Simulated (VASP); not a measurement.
A run of VASP 6.6.1:

INCAR

```
  PREC = Accurate
  ENCUT = 500
  EDIFF = 1E-6
  ISMEAR = 0
  SIGMA = 0.02
  LREAL = False
  LASPH = True
  NELM = 120
  ALGO = Normal
  ISIF = 2
  LWAVE = False
  LCHARG = False
  GGA = PE
  NBANDS = 15
  GGA_COMPAT = False
```

File KPOINTS:

```
Automatic mesh
0
Gamma
  6 6 6
  0.5 0.5 0.5
```

Contents of POSCAR:

```
BaH4
1.0
    2.3133623898      1.3356203985      3.5716966821
   -2.3133623898      1.3356203985      3.5716966821
    0.0000000000     -2.6712407970      3.5716966821
Ba H
1 4
Direct
    0.0000000000      0.0000000000      0.0000000000
    0.7411658501      0.7411658501      0.7411658501
    0.2588341499      0.2588341499      0.2588341499
    0.4640905919      0.4640905919      0.4640905919
    0.5359094081      0.5359094081      0.5359094081
```

Potentials or basis: VASP PAW PBE potentials, release 64 (Ba_sv, H).

The run is started by

```sh
$ cat potpaw_PBE.64/Ba_sv/POTCAR potpaw_PBE.64/H/POTCAR > POTCAR
$ mpirun -np 1 vasp_std > vasp.out
```

Hardware: 1 thread of Intel(R) Xeon(R) Processor (Emerald Rapids), on a shared host.

How long does it take, and how much memory?

Run time: 32 s on 1 thread of Intel(R) Xeon(R) Processor (Emerald Rapids), on a shared host, peak memory 0.2 GiB. Counts: scf iterations 12, k points 28.
